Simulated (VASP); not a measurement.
# Mo2W (P4/nmm) in VASP: single point with PBE

Aim: the single point of Mo2W with PBE.

Everything below comes from runs of VASP 6.6.1. Logs are shortened: lines on timing, memory, paths and dates and some standing lists are left out, and cuts for length are marked.

## Step 1: The cell of the first run

It takes space group P4/nmm (No. 129, tetragonal). Conventional cell: a = 3.177 Å, b = 3.177 Å, c = 9.472 Å, α = 90.00°, β = 90.00°, γ = 90.00°. Mo (site symmetry 4mm) has 5 W at 2.75 to 3.17 Å and 9 Mo at 2.75 to 3.18 Å within 3.6 Å. Mo (site symmetry 4mm) has 13 Mo at 2.73 to 3.18 Å and 1 W at 3.16 Å within 3.6 Å. Within 3.6 Å of W (site symmetry 4mm) lie 6 Mo at 2.75 to 3.17 Å and 8 W at 2.75 to 3.18 Å.

The cell was generated, and may not be a known phase.

## Step 2: Single point, PBE

Contents of INCAR:

```
PREC = Accurate
ENCUT = 500
EDIFF = 1E-6
ISMEAR = 0
SIGMA = 0.1
LREAL = False
LASPH = True
NELM = 120
ALGO = Normal
ISIF = 2
LWAVE = False
LCHARG = False
GGA = PE
NBANDS = 51
GGA_COMPAT = False
```

Contents of KPOINTS:

```
Automatic mesh
0
Gamma
  6 6 2
```

Contents of POSCAR:

```
Mo2W
1.0
    3.1771177565      0.0000000000      0.0000000000
    0.0000000000      3.1771177565      0.0000000000
    0.0000000000      0.0000000000      9.4716565058
Mo W
4 2
Direct
    0.5000000000      0.0000000000      0.7508079463
    0.0000000000      0.5000000000      0.2491920537
    0.5000000000      0.0000000000      0.0822278773
    0.0000000000      0.5000000000      0.9177721227
    0.5000000000      0.0000000000      0.4160808778
    0.0000000000      0.5000000000      0.5839191222
```

Potentials or basis: VASP PAW PBE potentials, release 64 (Mo_sv, W_sv).

Command:

```bash
cat potpaw_PBE.64/Mo_sv/POTCAR potpaw_PBE.64/W_sv/POTCAR > POTCAR
mpirun -np 1 vasp_std > vasp.out
```

OUTCAR:

```text
PREC = Accurate
   ENCUT = 500
   EDIFF = 1E-6
   ISMEAR = 0
   LREAL = False
   LASPH = True
   NELM = 120
   ISIF = 2
   GGA = PE

 ion  position               nearest neighbor table
   1  0.500  0.000  0.751-   6 2.75   6 2.75   6 2.75   6 2.75   4 2.75   4 2.75   4 2.75   4 2.75
                             3 3.14   5 3.17
   2  0.000  0.500  0.249-   5 2.75   5 2.75   5 2.75   5 2.75   3 2.75   3 2.75   3 2.75   3 2.75
                             4 3.14   6 3.17
   3  0.500  0.000  0.082-   4 2.73   4 2.73   4 2.73   4 2.73   2 2.75   2 2.75   2 2.75   2 2.75
                             1 3.14   5 3.16
   4  0.000  0.500  0.918-   3 2.73   3 2.73   3 2.73   3 2.73   1 2.75   1 2.75   1 2.75   1 2.75
                             2 3.14   6 3.16
   5  0.500  0.000  0.416-   2 2.75   2 2.75   2 2.75   2 2.75   6 2.75   6 2.75   6 2.75   6 2.75
                             3 3.16   1 3.17
   6  0.000  0.500  0.584-   1 2.75   1 2.75   1 2.75   1 2.75   5 2.75   5 2.75   5 2.75   5 2.75
                             4 3.16   2 3.17

  LATTYP: Found a simple tetragonal cell.
 ALAT       =     3.1771177565
 C/A-ratio  =     2.9812104025

  Lattice vectors:

 A1 = (   3.1771177565,   0.0000000000,   0.0000000000)
 A2 = (   0.0000000000,   3.1771177565,   0.0000000000)
 A3 = (   0.0000000000,   0.0000000000,   9.4716565058)

Analysis of symmetry for initial positions (statically):
=====================================================================
 Subroutine PRICEL returns:
 Original cell was already a primitive cell.

 Routine SETGRP: Setting up the symmetry group for a
 simple tetragonal supercell.

 Subroutine GETGRP returns: Found 16 space group operations
 (whereof  8 operations were pure point group operations)
 out of a pool of 16 trial point group operations.

The static configuration has the point symmetry D_2d.
 The point group associated with its full space group is D_4h.

Analysis of symmetry for dynamics (positions and initial velocities):
=====================================================================
 Subroutine PRICEL returns:
 Original cell was already a primitive cell.

 Routine SETGRP: Setting up the symmetry group for a
 simple tetragonal supercell.

 Subroutine GETGRP returns: Found 16 space group operations
 (whereof  8 operations were pure point group operations)
 out of a pool of 16 trial point group operations.

The dynamic configuration has the point symmetry D_2d.
 The point group associated with its full space group is D_4h.

 Subroutine INISYM returns: Found 16 space group operations
 (whereof  8 operations are pure point group operations),
 and found     1 'primitive' translations

----------------------------------------------------------------------------------------

                                     Primitive cell

  volume of cell :      95.6076

  direct lattice vectors                    reciprocal lattice vectors
     3.177117756  0.000000000  0.000000000     0.314750688  0.000000000  0.000000000
     0.000000000  3.177117756  0.000000000     0.000000000  0.314750688  0.000000000
     0.000000000  0.000000000  9.471656506     0.000000000  0.000000000  0.105578153

  length of vectors
     3.177117756  3.177117756  9.471656506     0.314750688  0.314750688  0.105578153

  position of ions in fractional coordinates (direct lattice)
     0.500000000  0.000000000  0.750807946
     0.000000000  0.500000000  0.249192054
     0.500000000  0.000000000  0.082227877
     0.000000000  0.500000000  0.917772123
     0.500000000  0.000000000  0.416080878
     0.000000000  0.500000000  0.583919122

  ion indices of the primitive-cell ions
   primitive index   ion index
                 1           1
                 2           2
                 3           3
                 4           4
                 5           5
                 6           6

----------------------------------------------------------------------------------------

 KPOINTS: Automatic mesh

Automatic generation of k-mesh.
 Grid dimensions read from file:
 generate k-points for:    6    6    2

 Generating k-lattice:

  Cartesian coordinates                     Fractional coordinates (reciprocal lattice)
     0.052458448  0.000000000  0.000000000     0.166666667  0.000000000  0.000000000
     0.000000000  0.052458448  0.000000000     0.000000000  0.166666667  0.000000000
     0.000000000  0.000000000  0.052789077     0.000000000  0.000000000  0.500000000

  Length of vectors
     0.052458448  0.052458448  0.052789077

  Shift w.r.t. Gamma in fractional coordinates (k-lattice)
     0.000000000  0.000000000  0.000000000

 Subroutine IBZKPT returns following result:
 ===========================================

 Found     20 irreducible k-points:

 Following reciprocal coordinates:
            Coordinates               Weight
  0.000000  0.000000  0.000000      1.000000
  0.166667  0.000000  0.000000      4.000000
  0.333333  0.000000  0.000000      4.000000
  0.500000  0.000000  0.000000      2.000000
  0.166667  0.166667  0.000000      4.000000
  0.333333  0.166667  0.000000      8.000000
[... 12 lines left out ...]
  0.500000  0.333333  0.500000      4.000000
  0.500000  0.500000  0.500000      1.000000
   k-points           NKPTS =     20   k-points in BZ     NKDIM =     20   number of bands    NBANDS=     51
   number of dos      NEDOS =    301   number of ions     NIONS =      6
   total plane-waves  NPLWV =  40320
   dimension x,y,z NGX =    24 NGY =   24 NGZ =   70
   dimension x,y,z NGXF=    48 NGYF=   48 NGZF=  140
   ions per type =               4   2
   NGX,Y,Z   is equivalent  to a cutoff of  12.56, 12.56, 12.29 a.u.
   NGXF,Y,Z  is equivalent  to a cutoff of  25.12, 25.12, 24.57 a.u.
 SYSTEM =  unknown system
   PREC   = accura    normal or accurate (medium, high low for compatibility)
   ISTART =      0    job   : 0-new  1-cont  2-samecut
   ICHARG =      2    charge: 1-file 2-atom 10-const
   ISPIN  =      1    spin polarized calculation?
   LNONCOLLINEAR =      F non collinear calculations
   LSORBIT =      F    spin-orbit coupling
   LASPH  =      T    aspherical Exc in radial PAW
   ENCUT  =  500.0 eV  36.75 Ry    6.06 a.u.   5.79  5.79 17.27*2*pi/ulx,y,z
   NELM   =    120;   NELMIN=  2; NELMDL= -5     # of ELM steps
   EDIFF  = 0.1E-05   stopping-criterion for ELM
   LREAL  =      F    real-space projection
   EDIFFG = 0.1E-04   stopping-criterion for IOM
   NSW    =      0    number of steps for IOM
   IBRION =     -1    ionic relax: 0-MD 1-quasi-New 2-CG
   NFREE  =      0    steps in history (QN), initial steepest desc. (CG)
   ISIF   =      2    stress and relaxation
   ISYM   =      2    0-nonsym 1-usesym 2-fastsym
   POTIM  = 0.5000    time-step for ionic-motion
   TEBEG  =    0.0;   TEEND  =   0.0 temperature during run
   PSTRESS=    0.0 pullay stress
   NELECT =      84.0000    total number of electrons
   NUPDOWN=      -1.0000    fix difference up-down
   EMIN   =  10.00;   EMAX   =-10.00  energy-range for DOS
   EFERMI =   0.00;   METHOD = LEGACY
   ISMEAR =     0;   SIGMA  =   0.10  broadening in eV -4-tet -1-fermi 0-gaus
   EFERMI_NEDOS =   21; number of points for ismear=-14 and -15
   IALGO  =     38    algorithm
   IMIX   =      4    mixing-type and parameters
     AMIX     =   0.40;   BMIX     =  1.00
     AMIX_MAG =   1.60;   BMIX_MAG =  1.00
  volume/ion in A,a.u.               =      15.93       107.53
  Fermi-wavevector in a.u.,A,eV,Ry     =   1.567968  2.963029 33.450226  2.458522
  Thomas-Fermi vector in A             =   2.670069
   LORBIT       =      0    0 simple, 1 ext, 2 COOP (PROOUT), +10 PAW based schemes
   GGA     = PE    functional components
   LHFCALC =     F    Hartree Fock is set to
   AEXX    =    0.0000 exact exchange contribution
   IVDW    =     0    specifies the selected vdW correction
   LEPSILON=     F    determine dielectric tensor
   LRPA    =     F    only Hartree local field effects (RPA)
 non-spin polarized calculation
 Gauss-broadening in eV      SIGMA  =   0.10
  energy-cutoff  :      500.00
  volume of cell :       95.61
 maximum number of plane-waves:      2480
 NGX is ok and might be reduce to    24

 number of electron      84.0000006 magnetization

 Free energy of the ion-electron system (eV)
  ---------------------------------------------------
  ext. energy  EPLUGINS =         0.00000000
  ---------------------------------------------------
  free energy    TOTEN  =       -69.75424196 eV

  energy without entropy =      -69.74244214  energy(sigma->0) =      -69.74834205

 E-fermi :  12.0684     XC(G=0): -13.3932

 val. band max:       11.8554975948   @ k =   0.5000   0.5000   0.5000
 cond. band min:      12.1054894571   @ k =   0.5000   0.1667   0.5000
 fundamental gap:      0.2499918623
 Fermi energy:        12.0683867258

 k-point     1 :       0.0000    0.0000    0.0000
  band No.  band energies     occupation
      1     -62.1523      2.00000
      2     -62.0415      2.00000
      3     -49.2723      2.00000
      4     -49.1309      2.00000
      5     -49.0018      2.00000
      6     -48.9239      2.00000
[... 43 lines left out ...]
     50      13.8587      0.00000
     51      14.3089      0.00000

 k-point     2 :       0.1667    0.0000    0.0000
  band No.  band energies     occupation
      1     -62.1428      2.00000
      2     -62.0467      2.00000
      3     -49.2454      2.00000
      4     -49.1183      2.00000
      5     -49.0054      2.00000
      6     -48.9424      2.00000
[... 43 lines left out ...]
     50      14.0735      0.00000
     51      14.4131      0.00000

 k-point     3 :       0.3333    0.0000    0.0000
  band No.  band energies     occupation
      1     -62.1183      2.00000
      2     -62.0628      2.00000
      3     -49.1749      2.00000
      4     -49.0883      2.00000
      5     -49.0182      2.00000
      6     -48.9949      2.00000
[... 43 lines left out ...]
     50      14.0548      0.00000
     51      14.1822      0.00000
[... 811 lines left out ...]
 k-point    19 :       0.5000    0.3333    0.5000
  band No.  band energies     occupation
      1     -62.0821      2.00000
      2     -62.0821      2.00000
      3     -49.0767      2.00000
      4     -49.0767      2.00000
      5     -49.0242      2.00000
      6     -49.0242      2.00000
[... 43 lines left out ...]
     50      14.5467      0.00000
     51      14.6465      0.00000

 k-point    20 :       0.5000    0.5000    0.5000
  band No.  band energies     occupation
      1     -62.0800      2.00000
      2     -62.0800      2.00000
      3     -49.0720      2.00000
      4     -49.0720      2.00000
      5     -49.0194      2.00000
      6     -49.0194      2.00000
[... 43 lines left out ...]
     50      14.2915      0.00000
     51      14.8375      0.00000

------------------------ aborting loop because EDIFF is reached ----------------------------------------

  FORCE on cell =-STRESS in cart. coord.  units (eV):
  Direction    XX          YY          ZZ          XY          YZ          ZX
  --------------------------------------------------------------------------------------
  -------------------------------------------------------------------------------------
  Total       -0.5961767     -0.5961767      0.9098697      0.0000000     -0.0000000      0.0000000
  in kB       -9.9906336     -9.9906336     15.2474497      0.0000000     -0.0000000      0.0000000
  external PRESSURE =      -1.5779392 kB  Pullay stress =       0.0000000 kB

 VOLUME and BASIS-vectors are now :
 -----------------------------------------------------------------------------
  energy-cutoff  :      500.00
  volume of cell :       95.61
      direct lattice vectors                 reciprocal lattice vectors
     3.177117756  0.000000000  0.000000000     0.314750688  0.000000000  0.000000000
     0.000000000  3.177117756  0.000000000     0.000000000  0.314750688  0.000000000
     0.000000000  0.000000000  9.471656506     0.000000000  0.000000000  0.105578153

 POSITION                                       TOTAL-FORCE (eV/Angst)
 -----------------------------------------------------------------------------------
      1.58856      0.00000      7.11139        -0.000000      0.000000     -0.000541
      0.00000      1.58856      2.36026         0.000000      0.000000      0.000541
      1.58856      0.00000      0.77883        -0.000000      0.000000      0.076952
      0.00000      1.58856      8.69282        -0.000000      0.000000     -0.076952
      1.58856      0.00000      3.94098        -0.000000      0.000000     -0.038375
      0.00000      1.58856      5.53068        -0.000000      0.000000      0.038375
 -----------------------------------------------------------------------------------
    total drift:                                0.000000      0.000000      0.000000

  FREE ENERGIE OF THE ION-ELECTRON SYSTEM (eV)
  ---------------------------------------------------
  free  energy   TOTEN  =       -69.7542419625 eV

  energy  without entropy=      -69.7424421417  energy(sigma->0) =      -69.74834205
```

It took 44 s on 1 thread of Intel Xeon 8481C, shared host; peak memory 0.23 GiB.

Results:

| Quantity | Value |
| --- | --- |
| Free energy | -69.7542 eV |
| Pressure | -0.2 GPa |
| Largest force | 0.077 eV/Å |
| Band gap on the k mesh | zero (bands 42 and 43 overlap by 1.83 eV) |

Forces on the atoms (eV/Å):
```
Mo   0.000  0.000 -0.001
Mo   0.000  0.000  0.001
Mo   0.000  0.000  0.077
Mo   0.000  0.000 -0.077
W    0.000  0.000 -0.038
W    0.000  0.000  0.038
```

Caveat: spin-orbit coupling is left out, which moves the levels of the heavy elements.

The gap in the log of VASP goes by the Fermi energy; the results here count the filled bands.